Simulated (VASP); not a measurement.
# C in VASP: single point with PBE+D3(BJ)

Aim: the single point of C with PBE+D3(BJ).

Program: VASP 6.6.1. These are calculated values, not measurements. Logs are shortened: lines on timing, memory, paths and dates and some standing lists are left out, and cuts for length are marked.

### Step 1. The cell of the first run

The cell holds a slab with vacuum, 4 atoms: a = 2.466 Å, b = 2.466 Å, c = 17.500 Å, α = 90.00°, β = 90.00°, γ = 120.00°.

### Step 2. Single point, PBE+D3(BJ) (layers slid over each other)

INCAR

```
PREC = Accurate
ENCUT = 520
EDIFF = 1E-6
ISMEAR = 0
SIGMA = 0.1
LREAL = False
LASPH = True
NELM = 120
ALGO = Normal
ISIF = 2
LWAVE = False
LCHARG = False
LDIPOL = True
IDIPOL = 3
DIPOL = 0.5 0.5 0.349
GGA = PE
IVDW = 12
NBANDS = 16
GGA_COMPAT = False
NELMDL = -8
```

KPOINTS

```
regular mesh
0
Gamma
  15 15 1
```

POSCAR

```
C
1.0
    2.4657005876      0.0000000000      0.0000000000
   -1.2328502938      2.1353593470      0.0000000000
    0.0000000000      0.0000000000     17.5000000000
C
4
Direct
    0.3333333333      0.6666666667      0.2571428571
    0.6666666667      0.3333333333      0.2571428571
    0.6666666667      1.3333333333      0.4405714286
    0.3333333333      1.6666666667      0.4405714286
```

Potentials or basis: VASP PAW PBE potentials, release 64 (C).

On the command line:

```sh
$ cat potpaw_PBE.64/C/POTCAR > POTCAR
$ mpirun -np 1 vasp_std > vasp.out
```

OUTCAR:

```text
PREC = Accurate
   ENCUT = 520
   EDIFF = 1E-6
   ISMEAR = 0
   LREAL = False
   LASPH = True
   NELM = 120
   ISIF = 2
   GGA = PE
   IVDW = 12
   NELMDL = -8
 IVDW          = 12

 ion  position               nearest neighbor table
   1  0.333  0.667  0.257-   2 1.42   2 1.42   2 1.42
   2  0.667  0.333  0.257-   1 1.42   1 1.42   1 1.42
   3  0.667  0.333  0.441-   4 1.42   4 1.42   4 1.42
   4  0.333  0.667  0.441-   3 1.42   3 1.42   3 1.42

  LATTYP: Found a hexagonal cell.
 ALAT       =     2.4657005876
 C/A-ratio  =     7.0973743073

  Lattice vectors:

 A1 = (   2.4657005876,   0.0000000000,   0.0000000000)
 A2 = (  -1.2328502938,   2.1353593470,   0.0000000000)
 A3 = (   0.0000000000,   0.0000000000,  17.5000000000)

Analysis of symmetry for initial positions (statically):
=====================================================================
 Subroutine PRICEL returns:
 Original cell was already a primitive cell.

 Routine SETGRP: Setting up the symmetry group for a
 hexagonal supercell.

 Subroutine GETGRP returns: Found 24 space group operations
 (whereof 12 operations were pure point group operations)
 out of a pool of 24 trial point group operations.

The static configuration has the point symmetry C_6v.
 The point group associated with its full space group is D_6h.

Analysis of symmetry for dynamics (positions and initial velocities):
=====================================================================
 Subroutine PRICEL returns:
 Original cell was already a primitive cell.

 Routine SETGRP: Setting up the symmetry group for a
 hexagonal supercell.

 Subroutine GETGRP returns: Found 24 space group operations
 (whereof 12 operations were pure point group operations)
 out of a pool of 24 trial point group operations.

The dynamic configuration has the point symmetry C_6v.
 The point group associated with its full space group is D_6h.

 Subroutine INISYM returns: Found 24 space group operations
 (whereof 12 operations are pure point group operations),
 and found     1 'primitive' translations

----------------------------------------------------------------------------------------

                                     Primitive cell

  volume of cell :      92.1402

  direct lattice vectors                    reciprocal lattice vectors
     2.465700588  0.000000000  0.000000000     0.405564246  0.234152627  0.000000000
    -1.232850294  2.135359347  0.000000000     0.000000000  0.468305253  0.000000000
     0.000000000  0.000000000 17.500000000     0.000000000  0.000000000  0.057142857

  length of vectors
     2.465700588  2.465700588 17.500000000     0.468305253  0.468305253  0.057142857

  position of ions in fractional coordinates (direct lattice)
     0.333333333  0.666666667  0.257142857
     0.666666667  0.333333333  0.257142857
     0.666666667  0.333333333  0.440571429
     0.333333333  0.666666667  0.440571429

  ion indices of the primitive-cell ions
   primitive index   ion index
                 1           1
                 2           2
                 3           3
                 4           4

----------------------------------------------------------------------------------------

 KPOINTS: regular mesh

Automatic generation of k-mesh.
 Grid dimensions read from file:
 generate k-points for:   15   15    1

 Generating k-lattice:

  Cartesian coordinates                     Fractional coordinates (reciprocal lattice)
     0.027037616  0.015610175  0.000000000     0.066666667  0.000000000  0.000000000
     0.000000000  0.031220350  0.000000000     0.000000000  0.066666667  0.000000000
     0.000000000  0.000000000  0.057142857     0.000000000  0.000000000  1.000000000

  Length of vectors
     0.031220350  0.031220350  0.057142857

  Shift w.r.t. Gamma in fractional coordinates (k-lattice)
     0.000000000  0.000000000  0.000000000

 Subroutine IBZKPT returns following result:
 ===========================================

 Found     27 irreducible k-points:

 Following reciprocal coordinates:
            Coordinates               Weight
  0.000000  0.000000  0.000000      1.000000
  0.066667  0.000000  0.000000      6.000000
  0.133333  0.000000  0.000000      6.000000
  0.200000  0.000000  0.000000      6.000000
  0.266667  0.000000  0.000000      6.000000
  0.333333  0.000000  0.000000      6.000000
[... 16 lines left out ...]
  0.333333  0.200000  0.000000     12.000000
  0.400000  0.200000  0.000000      6.000000
 [... further k-points ...]
   k-points           NKPTS =     27   k-points in BZ     NKDIM =     27   number of bands    NBANDS=     16
   number of dos      NEDOS =    301   number of ions     NIONS =      4
   total plane-waves  NPLWV =  45360
   dimension x,y,z NGX =    18 NGY =   18 NGZ =  140
   dimension x,y,z NGXF=    36 NGYF=   36 NGZF=  280
   ions per type =               4
   NGX,Y,Z   is equivalent  to a cutoff of  12.14, 12.14, 13.30 a.u.
   NGXF,Y,Z  is equivalent  to a cutoff of  24.27, 24.27, 26.60 a.u.
 SYSTEM =  unknown system
   PREC   = accura    normal or accurate (medium, high low for compatibility)
   ISTART =      0    job   : 0-new  1-cont  2-samecut
   ICHARG =      2    charge: 1-file 2-atom 10-const
   ISPIN  =      1    spin polarized calculation?
   LNONCOLLINEAR =      F non collinear calculations
   LSORBIT =      F    spin-orbit coupling
   LASPH  =      T    aspherical Exc in radial PAW
   ENCUT  =  520.0 eV  38.22 Ry    6.18 a.u.   4.58  4.58 32.54*2*pi/ulx,y,z
   NELM   =    120;   NELMIN=  2; NELMDL= -8     # of ELM steps
   EDIFF  = 0.1E-05   stopping-criterion for ELM
   LREAL  =      F    real-space projection
[... 7 lines left out ...]
   TEBEG  =    0.0;   TEEND  =   0.0 temperature during run
   PSTRESS=    0.0 pullay stress
   NELECT =      16.0000    total number of electrons
   NUPDOWN=      -1.0000    fix difference up-down
   EMIN   =  10.00;   EMAX   =-10.00  energy-range for DOS
   EFERMI =   0.00;   METHOD = LEGACY
   ISMEAR =     0;   SIGMA  =   0.10  broadening in eV -4-tet -1-fermi 0-gaus
   EFERMI_NEDOS =   21; number of points for ismear=-14 and -15
   IALGO  =     38    algorithm
   IMIX   =      4    mixing-type and parameters
     AMIX     =   0.40;   BMIX     =  1.00
     AMIX_MAG =   1.60;   BMIX_MAG =  1.00
  volume/ion in A,a.u.               =      23.04       155.45
  Fermi-wavevector in a.u.,A,eV,Ry     =   0.913338  1.725959 11.349803  0.834187
  Thomas-Fermi vector in A             =   2.037838
   LORBIT       =      0    0 simple, 1 ext, 2 COOP (PROOUT), +10 PAW based schemes
   GGA     = PE    functional components
   LHFCALC =     F    Hartree Fock is set to
   AEXX    =    0.0000 exact exchange contribution
   IVDW    =    12    specifies the selected vdW correction
   LEPSILON=     F    determine dielectric tensor
   LRPA    =     F    only Hartree local field effects (RPA)
 non-spin polarized calculation
 Gauss-broadening in eV      SIGMA  =   0.10
  energy-cutoff  :      520.00
  volume of cell :       92.14
 maximum number of plane-waves:      2521
   NGX =  9   NGY =  9   NGZ = 65

 dipolmoment           0.000000      0.000000      0.000340 electrons x Angstroem

 number of electron      15.9999996 magnetization

 dipolmoment           0.000000      0.000000     -0.000001 electrons x Angstroem

 Free energy of the ion-electron system (eV)
  ---------------------------------------------------
  ext. energy  EPLUGINS =         0.00000000
  ---------------------------------------------------
  free energy    TOTEN  =       -36.81392227 eV

  energy without entropy =      -36.81392227  energy(sigma->0) =      -36.81392227

 E-fermi :  -0.8231     XC(G=0):  -4.4004

 val. band max:       -1.2813559500   @ k =   0.3333   0.3333   0.0000
 cond. band min:      -0.4104024597   @ k =   0.3333   0.3333   0.0000
 fundamental gap:      0.8709534903
 Fermi energy:        -0.8231105601

 k-point     1 :       0.0000    0.0000    0.0000
  band No.  band energies     occupation
      1     -20.4740      2.00000
      2     -20.2608      2.00000
      3      -9.0562      2.00000
      4      -7.8366      2.00000
      5      -3.8915      2.00000
      6      -3.8915      2.00000
[... 8 lines left out ...]
     15       7.4344      0.00000
     16       7.5105      0.00000

 k-point     2 :       0.0667    0.0000    0.0000
  band No.  band energies     occupation
      1     -20.3682      2.00000
      2     -20.1563      2.00000
      3      -8.9291      2.00000
      4      -7.7135      2.00000
      5      -4.3191      2.00000
      6      -4.2844      2.00000
[... 8 lines left out ...]
     15       7.5653      0.00000
     16       7.8861      0.00000

 k-point     3 :       0.1333    0.0000    0.0000
  band No.  band energies     occupation
      1     -20.0518      2.00000
      2     -19.8435      2.00000
      3      -8.5498      2.00000
      4      -7.3465      2.00000
      5      -5.4545      2.00000
      6      -5.4058      2.00000
[... 8 lines left out ...]
     15       7.5969      0.00000
     16       8.9598      0.00000

 k-point     4 :       0.2000    0.0000    0.0000
  band No.  band energies     occupation
      1     -19.5269      2.00000
      2     -19.3247      2.00000
      3      -7.9249      2.00000
      4      -7.0108      2.00000
      5      -6.9450      2.00000
      6      -6.7425      2.00000
[... 8 lines left out ...]
     15       7.4790      0.00000
     16       7.5386      0.00000
[... 324 lines left out ...]
 k-point    22 :       0.2667    0.2000    0.0000
  band No.  band energies     occupation
      1     -16.6700      2.00000
      2     -16.4994      2.00000
      3     -11.1181      2.00000
      4     -11.0101      2.00000
      5      -9.1620      2.00000
      6      -9.0846      2.00000
[... 8 lines left out ...]
     15      10.1079      0.00000
     16      10.3523      0.00000

 k-point    23 :       0.3333    0.2000    0.0000
  band No.  band energies     occupation
      1     -15.5205      2.00000
      2     -15.3615      2.00000
      3     -12.5490      2.00000
      4     -12.4265      2.00000
      5      -9.5902      2.00000
      6      -9.5094      2.00000
[... 8 lines left out ...]
     15      10.2240      0.00000
     16      11.0264      0.00000

 k-point    24 :       0.4000    0.2000    0.0000
  band No.  band energies     occupation
      1     -14.5907      2.00000
      2     -14.4373      2.00000
      3     -13.5885      2.00000
      4     -13.4594      2.00000
      5      -9.7234      2.00000
      6      -9.6417      2.00000
[... 8 lines left out ...]
     15      11.0562      0.00000
     16      11.3430      0.00000

 [... further k-points ...]

------------------------ aborting loop because EDIFF is reached ----------------------------------------

 vacuum level on the upper side and lower side of the slab       (xc-potential included)        -0.150        -0.152

 Edisp (eV)   -0.49401

 E8    (eV) :    -0.1484

  FORCE on cell =-STRESS in cart. coord.  units (eV):
  Direction    XX          YY          ZZ          XY          YZ          ZX
  --------------------------------------------------------------------------------------
  -------------------------------------------------------------------------------------
  Total       0.00322     0.00322     0.68248    -0.00000     0.00000    -0.00000
  in kB       0.05596     0.05596    11.86732    -0.00000     0.00000    -0.00000
  external pressure =        3.99 kB  Pullay stress =        0.00 kB

 VOLUME and BASIS-vectors are now :
 -----------------------------------------------------------------------------
  energy-cutoff  :      520.00
  volume of cell :       92.14
      direct lattice vectors                 reciprocal lattice vectors
     2.465700588  0.000000000  0.000000000     0.405564246  0.234152627  0.000000000
    -1.232850294  2.135359347  0.000000000     0.000000000  0.468305253  0.000000000
     0.000000000  0.000000000 17.500000000     0.000000000  0.000000000  0.057142857

 POSITION                                       TOTAL-FORCE (eV/Angst)
 -----------------------------------------------------------------------------------
     -0.00000      1.42357      4.50000        -0.000000      0.000000     -0.110201
      1.23285      0.71179      4.50000         0.000000      0.000000     -0.110201
      1.23285      0.71179      7.71000         0.000000      0.000000      0.110201
     -0.00000      1.42357      7.71000        -0.000000     -0.000000      0.110201
 -----------------------------------------------------------------------------------
    total drift:                                0.000000      0.000000     -0.000059

  FREE ENERGIE OF THE ION-ELECTRON SYSTEM (eV)
  ---------------------------------------------------
  free  energy   TOTEN  =       -37.3079289912 eV

  energy  without entropy=      -37.3079289912  energy(sigma->0) =      -37.30792899

 vacuum level on the upper side and lower side of the slab         3.341         3.339
```

Wall time 1.7 min (1 thread of Intel Xeon 8481C, shared host); peak memory 0.2 GiB.

What came out:

| Item | Value |
| --- | --- |
| Free energy | -37.3079 eV |
| Largest force | 0.110 eV/Å |
| Dispersion energy per atom | -0.124 eV |

Forces in eV/Å, atoms in the order of the input:
```
C    0.000  0.000 -0.110
C    0.000  0.000 -0.110
C    0.000  0.000  0.110
C    0.000  0.000  0.110
```

Caveat: the cell differs from its parent crystal (layers slid over each other).
